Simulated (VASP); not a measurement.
# InCuO in VASP: a series of runs

The runs below take InCuO through single point, with PBE.

Program: VASP 6.6.1. These are calculated values, not measurements. Logs are shortened: lines on timing, memory, paths and dates and some standing lists are left out, and cuts for length are marked.

### 1 The cell of the first run

Symmetry: Pmma, No. 51, orthorhombic system. The conventional cell has a = 6.189 Å, b = 3.613 Å, c = 4.800 Å, α = 90.00°, β = 90.00°, γ = 90.00°. In (site symmetry mm2) has 2 O at 2.30 Å and 2 In at 3.10 Å within 3.1 Å. Cu (site symmetry 2/m) has 2 O at 1.85 Å within 2.5 Å. Within 2.5 Å of O (site symmetry mm2) lie 2 Cu at 1.85 Å and 2 In at 2.30 Å.

### 2 Single point, PBE

Input file INCAR:

```
PREC = Accurate
ENCUT = 520
EDIFF = 1E-6
ISMEAR = 0
SIGMA = 0.1
LREAL = F
LASPH = T
NELM = 80
ALGO = Normal
ISIF = 2
LWAVE = F
LCHARG = F
GGA = PE
NBANDS = 39
```

Input file KPOINTS:

```
regular mesh
0
Gamma
  6 10 8
```

Input file POSCAR:

```
InCuO
1.0
    6.1890141824      0.0000000000      0.0000000000
    0.0000000000      3.6132457570      0.0000000000
    0.0000000000      0.0000000000      4.7997041472
In Cu O
2 2 2
Direct
    0.2500000000      0.0000000000      0.0077942346
    0.7500000000      0.0000000000      0.9922057654
    0.5000000000      0.5000000000      0.5000000000
    0.0000000000      0.5000000000      0.5000000000
    0.2500000000      0.5000000000      0.7110667935
    0.7500000000      0.5000000000      0.2889332065
```

Potentials or basis: VASP PAW PBE potentials, release 64 (In_d, Cu, O).

The run is started by

```bash
cat potpaw_PBE.64/In_d/POTCAR potpaw_PBE.64/Cu/POTCAR potpaw_PBE.64/O/POTCAR > POTCAR
mpirun -np 1 vasp_std > vasp.out
```

OUTCAR:

```text
PREC = Accurate
   ENCUT = 520
   EDIFF = 1E-6
   ISMEAR = 0
   LREAL = F
   LASPH = T
   NELM = 80
   ISIF = 2
   GGA = PE

 ion  position               nearest neighbor table
   1  0.250  0.000  0.008-   5 2.30   5 2.30   2 3.10   2 3.10   3 3.35   4 3.35   4 3.35   3 3.35
                             3 3.41   3 3.41   4 3.41   4 3.41
   2  0.750  0.000  0.992-   6 2.30   6 2.30   1 3.10   1 3.10   3 3.35   4 3.35   4 3.35   3 3.35
                             3 3.41   4 3.41   3 3.41   4 3.41
   3  0.500  0.500  0.500-   5 1.85   6 1.85   1 3.35   2 3.35   1 3.35   2 3.35   1 3.41   1 3.41
                             2 3.41   2 3.41
   4  0.000  0.500  0.500-   5 1.85   6 1.85   1 3.35   2 3.35   1 3.35   2 3.35   1 3.41   1 3.41
                             2 3.41   2 3.41
   5  0.250  0.500  0.711-   3 1.85   4 1.85   1 2.30   1 2.30
   6  0.750  0.500  0.289-   3 1.85   4 1.85   2 2.30   2 2.30

  LATTYP: Found a simple orthorhombic cell.
 ALAT       =     3.6132457570
 B/A-ratio  =     1.3283636016
 C/A-ratio  =     1.7128683180

  Lattice vectors:

 A1 = (   0.0000000000,   3.6132457570,   0.0000000000)
 A2 = (   0.0000000000,   0.0000000000,   4.7997041472)
 A3 = (   6.1890141824,   0.0000000000,   0.0000000000)

Analysis of symmetry for initial positions (statically):
=====================================================================
 Subroutine PRICEL returns:
 Original cell was already a primitive cell.

 Routine SETGRP: Setting up the symmetry group for a
 simple orthorhombic supercell.

 Subroutine GETGRP returns: Found  8 space group operations
 (whereof  4 operations were pure point group operations)
 out of a pool of  8 trial point group operations.

The static configuration has the point symmetry C_2h.
 The point group associated with its full space group is D_2h.

Analysis of symmetry for dynamics (positions and initial velocities):
=====================================================================
 Subroutine PRICEL returns:
 Original cell was already a primitive cell.

 Routine SETGRP: Setting up the symmetry group for a
 simple orthorhombic supercell.

 Subroutine GETGRP returns: Found  8 space group operations
 (whereof  4 operations were pure point group operations)
 out of a pool of  8 trial point group operations.

The dynamic configuration has the point symmetry C_2h.
 The point group associated with its full space group is D_2h.

 Subroutine INISYM returns: Found  8 space group operations
 (whereof  4 operations are pure point group operations),
 and found     1 'primitive' translations

----------------------------------------------------------------------------------------

                                     Primitive cell

  volume of cell :     107.3330

  direct lattice vectors                    reciprocal lattice vectors
     6.189014182  0.000000000  0.000000000     0.161576621  0.000000000  0.000000000
     0.000000000  3.613245757  0.000000000     0.000000000  0.276759475  0.000000000
     0.000000000  0.000000000  4.799704147     0.000000000  0.000000000  0.208346175

  length of vectors
     6.189014182  3.613245757  4.799704147     0.161576621  0.276759475  0.208346175

  position of ions in fractional coordinates (direct lattice)
     0.250000000  0.000000000  0.007794235
     0.750000000  0.000000000  0.992205765
     0.500000000  0.500000000  0.500000000
     0.000000000  0.500000000  0.500000000
     0.250000000  0.500000000  0.711066794
     0.750000000  0.500000000  0.288933206

  ion indices of the primitive-cell ions
   primitive index   ion index
                 1           1
                 2           2
                 3           3
                 4           4
                 5           5
                 6           6

----------------------------------------------------------------------------------------

 KPOINTS: regular mesh

Automatic generation of k-mesh.
 Grid dimensions read from file:
 generate k-points for:    6   10    8

 Generating k-lattice:

  Cartesian coordinates                     Fractional coordinates (reciprocal lattice)
     0.026929437  0.000000000  0.000000000     0.166666667  0.000000000  0.000000000
     0.000000000  0.027675948  0.000000000     0.000000000  0.100000000  0.000000000
     0.000000000  0.000000000  0.026043272     0.000000000  0.000000000  0.125000000

  Length of vectors
     0.026929437  0.027675948  0.026043272

  Shift w.r.t. Gamma in fractional coordinates (k-lattice)
     0.000000000  0.000000000  0.000000000

 Subroutine IBZKPT returns following result:
 ===========================================

 Found    120 irreducible k-points:

 Following reciprocal coordinates:
            Coordinates               Weight
  0.000000  0.000000  0.000000      1.000000
  0.166667  0.000000  0.000000      2.000000
  0.333333  0.000000  0.000000      2.000000
  0.500000  0.000000  0.000000      1.000000
  0.000000  0.100000  0.000000      2.000000
  0.166667  0.100000  0.000000      4.000000
[... 16 lines left out ...]
  0.333333  0.500000  0.000000      2.000000
  0.500000  0.500000  0.000000      1.000000
 [... further k-points ...]
   k-points           NKPTS =    120   k-points in BZ     NKDIM =    120   number of bands    NBANDS=     39
   number of dos      NEDOS =    301   number of ions     NIONS =      6
   total plane-waves  NPLWV =  48384
   dimension x,y,z NGX =    48 NGY =   28 NGZ =   36
   dimension x,y,z NGXF=    96 NGYF=   56 NGZF=   72
   ions per type =               2   2   2
   NGX,Y,Z   is equivalent  to a cutoff of  12.89, 12.88, 12.47 a.u.
   NGXF,Y,Z  is equivalent  to a cutoff of  25.79, 25.77, 24.94 a.u.
 SYSTEM =  unknown system
   PREC   = accura    normal or accurate (medium, high low for compatibility)
   ISTART =      0    job   : 0-new  1-cont  2-samecut
   ICHARG =      2    charge: 1-file 2-atom 10-const
   ISPIN  =      1    spin polarized calculation?
   LNONCOLLINEAR =      F non collinear calculations
   LSORBIT =      F    spin-orbit coupling
   LASPH  =      T    aspherical Exc in radial PAW
   ENCUT  =  520.0 eV  38.22 Ry    6.18 a.u.  11.51  6.72  8.92*2*pi/ulx,y,z
   NELM   =     80;   NELMIN=  2; NELMDL= -5     # of ELM steps
   EDIFF  = 0.1E-05   stopping-criterion for ELM
   LREAL  =      F    real-space projection
   EDIFFG = 0.1E-04   stopping-criterion for IOM
   NSW    =      0    number of steps for IOM
   IBRION =     -1    ionic relax: 0-MD 1-quasi-New 2-CG
   NFREE  =      0    steps in history (QN), initial steepest desc. (CG)
   ISIF   =      2    stress and relaxation
   ISYM   =      2    0-nonsym 1-usesym 2-fastsym
   POTIM  = 0.5000    time-step for ionic-motion
   TEBEG  =    0.0;   TEEND  =   0.0 temperature during run
   PSTRESS=    0.0 pullay stress
   NELECT =      60.0000    total number of electrons
   NUPDOWN=      -1.0000    fix difference up-down
   EMIN   =  10.00;   EMAX   =-10.00  energy-range for DOS
   EFERMI =   0.00;   METHOD = LEGACY
   ISMEAR =     0;   SIGMA  =   0.10  broadening in eV -4-tet -1-fermi 0-gaus
   EFERMI_NEDOS =   21; number of points for ismear=-14 and -15
   IALGO  =     38    algorithm
   IMIX   =      4    mixing-type and parameters
     AMIX     =   0.40;   BMIX     =  1.00
     AMIX_MAG =   1.60;   BMIX_MAG =  1.00
  volume/ion in A,a.u.               =      17.89       120.72
  Fermi-wavevector in a.u.,A,eV,Ry     =   1.348593  2.548470 24.744942  1.818702
  Thomas-Fermi vector in A             =   2.476249
   LORBIT       =      0    0 simple, 1 ext, 2 COOP (PROOUT), +10 PAW based schemes
   GGA     = PE    functional components
   LHFCALC =     F    Hartree Fock is set to
   AEXX    =    0.0000 exact exchange contribution
   IVDW    =     0    specifies the selected vdW correction
   LEPSILON=     F    determine dielectric tensor
   LRPA    =     F    only Hartree local field effects (RPA)
 non-spin polarized calculation
 Gauss-broadening in eV      SIGMA  =   0.10
  energy-cutoff  :      520.00
  volume of cell :      107.33
 maximum number of plane-waves:      2920
 NGX is ok and might be reduce to    48
   NGX = 23   NGY = 13   NGZ = 17

 number of electron      59.9999979 magnetization

 Free energy of the ion-electron system (eV)
  ---------------------------------------------------
  ext. energy  EPLUGINS =         0.00000000
  ---------------------------------------------------
  free energy    TOTEN  =       -25.87707396 eV

  energy without entropy =      -25.87397187  energy(sigma->0) =      -25.87552292

 E-fermi :   5.2401     XC(G=0): -10.1057

 val. band max:        5.2261717627   @ k =   0.0000   0.2000   0.3750
 cond. band min:       5.2411282703   @ k =   0.0000   0.3000   0.5000
 fundamental gap:      0.0149565076
 Fermi energy:         5.2400574296

 k-point     1 :       0.0000    0.0000    0.0000
  band No.  band energies     occupation
      1     -13.9495      2.00000
      2     -13.5885      2.00000
      3      -9.3162      2.00000
      4      -9.1373      2.00000
      5      -9.0865      2.00000
      6      -9.0735      2.00000
[... 31 lines left out ...]
     38      13.5403      0.00000
     39      13.9580      0.00000

 k-point     2 :       0.1667    0.0000    0.0000
  band No.  band energies     occupation
      1     -13.9263      2.00000
      2     -13.6139      2.00000
      3      -9.2782      2.00000
      4      -9.1224      2.00000
      5      -9.0735      2.00000
      6      -9.0703      2.00000
[... 31 lines left out ...]
     38      13.3887      0.00000
     39      13.8182      0.00000

 k-point     3 :       0.3333    0.0000    0.0000
  band No.  band energies     occupation
      1     -13.8624      2.00000
      2     -13.6821      2.00000
      3      -9.1748      2.00000
      4      -9.0826      2.00000
      5      -9.0593      2.00000
      6      -9.0476      2.00000
[... 832 lines left out ...]
 k-point    23 :       0.3333    0.5000    0.0000
  band No.  band energies     occupation
      1     -13.7946      2.00000
      2     -13.6284      2.00000
      3      -9.2093      2.00000
      4      -9.1227      2.00000
      5      -9.0652      2.00000
      6      -8.9972      2.00000
[... 31 lines left out ...]
     38      11.6719      0.00000
     39      11.6984      0.00000

 k-point    24 :       0.5000    0.5000    0.0000
  band No.  band energies     occupation
      1     -13.7123      2.00000
      2     -13.7123      2.00000
      3      -9.0800      2.00000
      4      -9.0800      2.00000
      5      -9.0604      2.00000
      6      -9.0604      2.00000
[... 31 lines left out ...]
     38      10.8960      0.00000
     39      12.1712      0.00000

 [... further k-points ...]

------------------------ aborting loop because EDIFF is reached ----------------------------------------

  FORCE on cell =-STRESS in cart. coord.  units (eV):
  Direction    XX          YY          ZZ          XY          YZ          ZX
  --------------------------------------------------------------------------------------
  -------------------------------------------------------------------------------------
  Total        0.4140427     -0.0106995      0.2066304      0.0000000      0.0000000      0.0000000
  in kB        6.1804805     -0.1597127      3.0844041      0.0000000      0.0000000      0.0000000
  external PRESSURE =       3.0350573 kB  Pullay stress =       0.0000000 kB

 VOLUME and BASIS-vectors are now :
 -----------------------------------------------------------------------------
  energy-cutoff  :      520.00
  volume of cell :      107.33
      direct lattice vectors                 reciprocal lattice vectors
     6.189014182  0.000000000  0.000000000     0.161576621  0.000000000  0.000000000
     0.000000000  3.613245757  0.000000000     0.000000000  0.276759475  0.000000000
     0.000000000  0.000000000  4.799704147     0.000000000  0.000000000  0.208346175

 POSITION                                       TOTAL-FORCE (eV/Angst)
 -----------------------------------------------------------------------------------
      1.54725      0.00000      0.03741         0.000000     -0.000000      0.002178
      4.64176      0.00000      4.76229         0.000000     -0.000000     -0.002178
      3.09451      1.80662      2.39985         0.000000     -0.000000      0.000000
      0.00000      1.80662      2.39985         0.000000     -0.000000      0.000000
      1.54725      1.80662      3.41291         0.000000     -0.000000      0.092834
      4.64176      1.80662      1.38679        -0.000000      0.000000     -0.092834
 -----------------------------------------------------------------------------------
    total drift:                                0.000000     -0.000000     -0.000000

  FREE ENERGIE OF THE ION-ELECTRON SYSTEM (eV)
  ---------------------------------------------------
  free  energy   TOTEN  =       -25.8770739597 eV

  energy  without entropy=      -25.8739718735  energy(sigma->0) =      -25.87552292
```

Wall time 8.1 min (1 thread of AMD EPYC 7R43 (Zen 3), shared host); peak memory 0.48 GiB.

What came out:

| Item | Value |
| --- | --- |
| Free energy | -25.8771 eV |
| Pressure | 0.3 GPa |
| Largest force | 0.093 eV/Å |
| Band gap on the k mesh | zero (bands 30 and 31 overlap by 0.43 eV) |

Forces on the atoms (eV/Å):
```
In   0.000  0.000  0.002
In   0.000  0.000 -0.002
Cu   0.000  0.000  0.000
Cu   0.000  0.000  0.000
O    0.000  0.000  0.093
O    0.000  0.000 -0.093
```

Caveat: spin-orbit coupling is left out, which moves the levels of the heavy elements. With open d or f shells a metallic result of PBE can be an artefact of self-interaction; +U or a hybrid may open a gap.

### 3 Single point, PBE

This run uses another cell than the first one, of 17.75 Å³/atom.

Input file INCAR:

```
PREC = Accurate
ENCUT = 520
EDIFF = 1E-6
ISMEAR = 0
SIGMA = 0.2
LREAL = False
LASPH = True
NELM = 60
ALGO = Normal
ISIF = 2
LWAVE = False
LCHARG = False
GGA = PE
NBANDS = 39
```

Input file KPOINTS:

```
Automatic mesh
0
Gamma
  8 4 4
```

Input file POSCAR:

```
InCuO
1.0
   -3.6159599281      0.0023684690      0.0025933803
    0.0238678877     -0.0033024362     -4.7435269236
   -0.0028165094     -6.2079490109      0.0087757240
In Cu O
2 2 2
Direct
    1.0024018199      0.0137062022      0.4998507298
   -0.0024045668     -0.0137045764     -0.0001855420
    0.5000018055      0.5000167761      0.7500821623
    0.5000036400      0.4999909256      0.2500971495
    1.4998803816      0.7128047310      0.5001849283
    0.5001169197      0.2871859416      0.9999705720
```

Potentials or basis: VASP PAW PBE potentials, release 64 (In_d, Cu, O).

The run is started by

```bash
cat potpaw_PBE.64/In_d/POTCAR potpaw_PBE.64/Cu/POTCAR potpaw_PBE.64/O/POTCAR > POTCAR
mpirun -np 1 vasp_std > vasp.out
```

It took 2.7 min on 1 thread of Intel Xeon 6975P-C (Granite Rapids), shared host; peak memory 0.38 GiB.

The run converged. Its results:

```
Free energy            : -25.8716 eV
Pressure               : 0.5 GPa
Largest force          : 0.102 eV/Å
Band gap on the k mesh : zero (bands 30 and 31 overlap by 0.37 eV)
```

Forces in eV/Å, atoms in the order of the input:
```
In   0.001  0.000 -0.007
In  -0.001 -0.002  0.006
Cu   0.000 -0.001  0.000
Cu   0.000  0.002  0.002
O    0.000  0.000 -0.102
O    0.000  0.000  0.100
```

Stress tensor (GPa, compression positive):
```
0.18 0.00 0.01
0.00 0.78 0.01
0.01 0.01 0.47
```

Levels at points of the mesh, in eV from the Fermi level:
```csv
k point,band 27,band 28,band 29,band 30,band 31,band 32,band 33,band 34
"(0.00, 0.00, 0.00)",-2.00,-1.76,-1.27,-0.94,1.24,2.71,4.33,5.52
"(0.50, 0.00, 0.00)",-1.47,-1.14,-1.04,-0.91,0.35,0.73,1.50,3.43
"(0.00, 0.50, 0.00)",-2.04,-1.43,-0.97,-0.40,0.69,1.02,2.35,4.18
"(0.50, 0.50, 0.00)",-1.52,-1.28,-0.92,-0.51,0.40,1.48,3.08,3.46
"(0.00, 0.00, 0.50)",-1.49,-1.49,-0.82,-0.82,1.81,1.82,4.76,4.76
"(0.50, 0.00, 0.50)",-1.46,-1.46,-0.79,-0.79,1.63,1.64,3.92,3.92
"(0.00, 0.50, 0.50)",-1.46,-1.46,-1.40,-1.40,1.45,1.45,4.20,4.21
"(0.50, 0.50, 0.50)",-1.49,-1.49,-1.30,-1.30,2.42,2.42,2.60,2.61
```

Caveat: spin-orbit coupling is left out, which moves the levels of the heavy elements.
